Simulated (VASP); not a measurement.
# Pt (Fm-3m) in VASP: relaxation of cell and atoms with r2SCAN

Aim: the relaxation of cell and atoms of Pt with r2SCAN.

Everything below comes from runs of VASP 6.6.1. Logs are shortened: lines on timing, memory, paths and dates and some standing lists are left out, and cuts for length are marked.

## (1) The cell of the first run

Symmetry: Fm-3m, No. 225, cubic system. The conventional cell has a = 3.943 Å, b = 3.943 Å, c = 3.943 Å, α = 90.00°, β = 90.00°, γ = 90.00°. Pt (site symmetry m-3m) has 12 Pt at 2.79 Å within 3.7 Å.

## (2) Relaxation of cell and atoms, r2SCAN

Contents of POSCAR:

```
Pt
1.0
    0.0000000000      1.9715751800      1.9715751800
    1.9715751800      0.0000000000      1.9715751800
    1.9715751800      1.9715751800      0.0000000000
Pt
1
Direct
    0.0000000000      0.0000000000      0.0000000000
```

Contents of INCAR.step1:

```
SYSTEM = Pt
PREC = Accurate
ENCUT = 600
ISMEAR = 0
SIGMA = 0.1
LREAL = .FALSE.
LASPH = .TRUE.
NELM = 100
GGA = PE
ALGO = Normal
EDIFF = 1E-4
LWAVE = .TRUE.
LCHARG = .FALSE.
```

Contents of INCAR.step2:

```
SYSTEM = Pt
PREC = Accurate
ENCUT = 600
EDIFF = 1E-6
ISMEAR = 0
SIGMA = 0.1
LREAL = .FALSE.
LASPH = .TRUE.
NELM = 100
ALGO = Normal
ISIF = 3
LWAVE = .FALSE.
LCHARG = .FALSE.
METAGGA = R2SCAN
LMIXTAU = .TRUE.
IBRION = 2
NSW = 100
EDIFFG = -0.002
ISTART = 1
```

Contents of KPOINTS:

```
regular mesh
0
G
  18 18 18
  0 0 0
```

Potentials or basis: VASP PAW PBE potentials, release 64 (Pt).

Run with:

```bash
cat potpaw_PBE.64/Pt/POTCAR > POTCAR
cp INCAR.step1 INCAR
mpirun -np 1 vasp_std > vasp.out
cp INCAR.step2 INCAR
mpirun -np 1 vasp_std > vasp.out
```

OUTCAR:

```text
SYSTEM = Pt
   PREC = Accurate
   ENCUT = 600
   EDIFF = 1E-6
   ISMEAR = 0
   LREAL = .FALSE.
   LASPH = .TRUE.
   NELM = 100
   ISIF = 3
   METAGGA = R2SCAN
   IBRION = 2
   NSW = 100
   EDIFFG = -0.002
   ISTART = 1

 ion  position               nearest neighbor table
   1  0.000  0.000  0.000-

  LATTYP: Found a face centered cubic cell.
 ALAT       =     3.9431503600

  Lattice vectors:

 A1 = (   0.0000000000,   1.9715751800,   1.9715751800)
 A2 = (   1.9715751800,   0.0000000000,   1.9715751800)
 A3 = (   1.9715751800,   1.9715751800,   0.0000000000)

Analysis of symmetry for initial positions (statically):
=====================================================================
 Subroutine PRICEL returns:
 Original cell was already a primitive cell.

 Routine SETGRP: Setting up the symmetry group for a
 face centered cubic supercell.

 Subroutine GETGRP returns: Found 48 space group operations
 (whereof 48 operations were pure point group operations)
 out of a pool of 48 trial point group operations.

The static configuration has the point symmetry O_h .

Analysis of symmetry for dynamics (positions and initial velocities):
=====================================================================
 Subroutine PRICEL returns:
 Original cell was already a primitive cell.

 Routine SETGRP: Setting up the symmetry group for a
 face centered cubic supercell.

 Subroutine GETGRP returns: Found 48 space group operations
 (whereof 48 operations were pure point group operations)
 out of a pool of 48 trial point group operations.

The dynamic configuration has the point symmetry O_h .

 Subroutine INISYM returns: Found 48 space group operations
 (whereof 48 operations are pure point group operations),
 and found     1 'primitive' translations

----------------------------------------------------------------------------------------

                                     Primitive cell

  volume of cell :      15.3275

  direct lattice vectors                    reciprocal lattice vectors
     0.000000000  1.971575180  1.971575180    -0.253604329  0.253604329  0.253604329
     1.971575180  0.000000000  1.971575180     0.253604329 -0.253604329  0.253604329
     1.971575180  1.971575180  0.000000000     0.253604329  0.253604329 -0.253604329

  length of vectors
     2.788228359  2.788228359  2.788228359     0.439255582  0.439255582  0.439255582

  position of ions in fractional coordinates (direct lattice)
     0.000000000  0.000000000  0.000000000

  ion indices of the primitive-cell ions
   primitive index   ion index
                 1           1

----------------------------------------------------------------------------------------

 KPOINTS: regular mesh

Automatic generation of k-mesh.
 Grid dimensions read from file:
 generate k-points for:   18   18   18

 Generating k-lattice:

  Cartesian coordinates                     Fractional coordinates (reciprocal lattice)
    -0.014089129  0.014089129  0.014089129     0.055555556  0.000000000  0.000000000
     0.014089129 -0.014089129  0.014089129     0.000000000  0.055555556  0.000000000
     0.014089129  0.014089129 -0.014089129     0.000000000  0.000000000  0.055555556

  Length of vectors
     0.024403088  0.024403088  0.024403088

  Shift w.r.t. Gamma in fractional coordinates (k-lattice)
     0.000000000  0.000000000  0.000000000

 Subroutine IBZKPT returns following result:
 ===========================================

 Found    195 irreducible k-points:

 Following reciprocal coordinates:
            Coordinates               Weight
  0.000000  0.000000  0.000000      1.000000
  0.055556  0.000000  0.000000      8.000000
  0.111111  0.000000  0.000000      8.000000
  0.166667  0.000000  0.000000      8.000000
  0.222222  0.000000  0.000000      8.000000
  0.277778  0.000000  0.000000      8.000000
[... 16 lines left out ...]
 -0.277778  0.055556  0.000000     24.000000
 -0.222222  0.055556  0.000000     24.000000
 [... further k-points ...]
   k-points           NKPTS =    195   k-points in BZ     NKDIM =    195   number of bands    NBANDS=      9
   number of dos      NEDOS =    301   number of ions     NIONS =      1
   total plane-waves  NPLWV =  13824
   dimension x,y,z NGX =    24 NGY =   24 NGZ =   24
   dimension x,y,z NGXF=    48 NGYF=   48 NGZF=   48
   ions per type =               1
   NGX,Y,Z   is equivalent  to a cutoff of  14.31, 14.31, 14.31 a.u.
   NGXF,Y,Z  is equivalent  to a cutoff of  28.62, 28.62, 28.62 a.u.
 SYSTEM =  Pt
   PREC   = accura    normal or accurate (medium, high low for compatibility)
   ISTART =      1    job   : 0-new  1-cont  2-samecut
   ICHARG =      0    charge: 1-file 2-atom 10-const
   ISPIN  =      1    spin polarized calculation?
   LNONCOLLINEAR =      F non collinear calculations
   LSORBIT =      F    spin-orbit coupling
   LASPH  =      T    aspherical Exc in radial PAW
   ENCUT  =  600.0 eV  44.10 Ry    6.64 a.u.   5.57  5.57  5.57*2*pi/ulx,y,z
   NELM   =    100;   NELMIN=  2; NELMDL=  0     # of ELM steps
   EDIFF  = 0.1E-05   stopping-criterion for ELM
   LREAL  =      F    real-space projection
   EDIFFG = -.2E-02   stopping-criterion for IOM
   NSW    =    100    number of steps for IOM
   IBRION =      2    ionic relax: 0-MD 1-quasi-New 2-CG
   NFREE  =      1    steps in history (QN), initial steepest desc. (CG)
   ISIF   =      3    stress and relaxation
   ISYM   =      2    0-nonsym 1-usesym 2-fastsym
   POTIM  = 0.5000    time-step for ionic-motion
   TEBEG  =    0.0;   TEEND  =   0.0 temperature during run
   PSTRESS=    0.0 pullay stress
   NELECT =      10.0000    total number of electrons
   NUPDOWN=      -1.0000    fix difference up-down
   EMIN   =  10.00;   EMAX   =-10.00  energy-range for DOS
   EFERMI =   0.00;   METHOD = LEGACY
   ISMEAR =     0;   SIGMA  =   0.10  broadening in eV -4-tet -1-fermi 0-gaus
   EFERMI_NEDOS =   21; number of points for ismear=-14 and -15
   IALGO  =     38    algorithm
   IMIX   =      4    mixing-type and parameters
     AMIX     =   0.40;   BMIX     =  1.00
     AMIX_MAG =   1.60;   BMIX_MAG =  1.00
  volume/ion in A,a.u.               =      15.33       103.43
  Fermi-wavevector in a.u.,A,eV,Ry     =   1.419880  2.683183 27.430132  2.016058
  Thomas-Fermi vector in A             =   2.540854
   LORBIT       =      0    0 simple, 1 ext, 2 COOP (PROOUT), +10 PAW based schemes
   METAGGA = R2SCAN    functional components
   LHFCALC =     F    Hartree Fock is set to
   AEXX    =    0.0000 exact exchange contribution
   IVDW    =     0    specifies the selected vdW correction
   LEPSILON=     F    determine dielectric tensor
   LRPA    =     F    only Hartree local field effects (RPA)
 conjugate gradient relaxation of ions
 non-spin polarized calculation
 Gauss-broadening in eV      SIGMA  =   0.10
  energy-cutoff  :      600.00
  volume of cell :       15.33
 maximum number of plane-waves:       532
   NGX = 11   NGY = 11   NGZ = 11

--------------------------------------- Ionic step        1  -------------------------------------------

 number of electron      10.0000001 magnetization

 Free energy of the ion-electron system (eV)
  ---------------------------------------------------
  ext. energy  EPLUGINS =         0.00000000
  ---------------------------------------------------
  free energy    TOTEN  =       -51.50090776 eV

  energy without entropy =      -51.49054517  energy(sigma->0) =      -51.49572646

------------------------ aborting loop because EDIFF is reached ----------------------------------------

  FORCE on cell =-STRESS in cart. coord.  units (eV):
  Direction    XX          YY          ZZ          XY          YZ          ZX
  --------------------------------------------------------------------------------------
  -------------------------------------------------------------------------------------
  Total        0.0141788      0.0141788      0.0141788      0.0000000      0.0000000     -0.0000000
  in kB        1.4821084      1.4821084      1.4821084      0.0000000      0.0000000     -0.0000000
  external PRESSURE =       1.4821084 kB  Pullay stress =       0.0000000 kB
[... 86 lines left out ...]
  FREE ENERGIE OF THE ION-ELECTRON SYSTEM (eV)
  ---------------------------------------------------
  free  energy   TOTEN  =       -51.5009100105 eV

  energy  without entropy=      -51.4905409985  energy(sigma->0) =      -51.49572550

[... ionic steps 4 to 9 ...]

--------------------------------------- Ionic step       10  -------------------------------------------

 number of electron      10.0000001 magnetization

------------------------ aborting loop because EDIFF is reached ----------------------------------------

  FORCE on cell =-STRESS in cart. coord.  units (eV):
  Direction    XX          YY          ZZ          XY          YZ          ZX
  --------------------------------------------------------------------------------------
  -------------------------------------------------------------------------------------
  Total        0.0051029      0.0051029      0.0051029     -0.0000000      0.0000000      0.0000000
  in kB        0.5331883      0.5331883      0.5331883     -0.0000000      0.0000000      0.0000000
  external PRESSURE =       0.5331883 kB  Pullay stress =       0.0000000 kB
[... 55 lines left out ...]
  energy  without entropy=      -51.4905401035  energy(sigma->0) =      -51.49572497

--------------------------------------- Ionic step       12  -------------------------------------------

 number of electron      10.0000001 magnetization

 Free energy of the ion-electron system (eV)
  ---------------------------------------------------
  ext. energy  EPLUGINS =         0.00000000
  ---------------------------------------------------
  free energy    TOTEN  =       -51.50090978 eV

  energy without entropy =      -51.49053954  energy(sigma->0) =      -51.49572466

 E-fermi :  10.6977     XC(G=0): -14.5174

 val. band max:       10.6943267835   @ k =   0.4444   0.1111   0.0000
 cond. band min:      10.6978364284   @ k =  -0.2778   0.3889   0.1667
 fundamental gap:      0.0035096449
 Fermi energy:        10.6977054473

 k-point     1 :       0.0000    0.0000    0.0000
  band No.  band energies     occupation
      1       0.3936      2.00000
      2       6.8842      2.00000
      3       6.8842      2.00000
      4       6.8842      2.00000
      5       8.9890      2.00000
      6       8.9890      2.00000
      7      26.2237      0.00000
      8      31.2968      0.00000
      9      31.2968      0.00000
[... 265 lines left out ...]
 k-point    24 :      -0.2222    0.0556    0.0000
  band No.  band energies     occupation
      1       2.4825      2.00000
      2       6.4070      2.00000
      3       7.2687      2.00000
      4       7.3345      2.00000
      5       8.8234      2.00000
      6       9.5092      2.00000
      7      25.0778      0.00000
      8      28.1014      0.00000
      9      32.5980      0.00000

 [... further k-points ...]

------------------------ aborting loop because EDIFF is reached ----------------------------------------

  FORCE on cell =-STRESS in cart. coord.  units (eV):
  Direction    XX          YY          ZZ          XY          YZ          ZX
  --------------------------------------------------------------------------------------
  -------------------------------------------------------------------------------------
  Total       -0.0002134     -0.0002134     -0.0002134      0.0000000      0.0000000     -0.0000000
  in kB       -0.0222968     -0.0222968     -0.0222968      0.0000000      0.0000000     -0.0000000
  external PRESSURE =      -0.0222968 kB  Pullay stress =       0.0000000 kB
[... 16 lines left out ...]
  FREE ENERGIE OF THE ION-ELECTRON SYSTEM (eV)
  ---------------------------------------------------
  free  energy   TOTEN  =       -51.5009097777 eV

  energy  without entropy=      -51.4905395354  energy(sigma->0) =      -51.49572466

 reached required accuracy - stopping structural energy minimisation
```

It took 3.8 min on 1 thread of Intel Xeon Platinum 8488C (Sapphire Rapids), shared host; peak memory 0.18 GiB.

Results:

| Property | Result |
| --- | --- |
| Free energy | -51.5009 eV |
| Relaxed volume | 15.34 Å³/atom |
| Relaxed cell | a = 2.789 Å, b = 2.789 Å, c = 2.789 Å, α = 60.00°, β = 60.00°, γ = 60.00° |
| Space group after relaxing (to 0.1 Å) | Fm-3m (No. 225) |
| Energy gained by relaxing | 0.0 meV/atom |
| Ionic steps | 12 |
| Pressure after relaxing | 0.0 GPa |
| Band gap on the k mesh | zero (bands 5 and 6 overlap by 2.31 eV) |

Final structure:
```yaml
crystal:
  lattice:
    - [0.00000, 1.97192, 1.97192]
    - [1.97192, 0.00000, 1.97192]
    - [1.97192, 1.97192, 0.00000]
  atoms:
    - { symbol: Pt, position: [0.00000, 0.00000, 0.00000] }
```

Caveat: the PAW data sets were made with another functional, which shifts forces and pressure a little; spin-orbit coupling is left out, which moves the levels of the heavy elements.
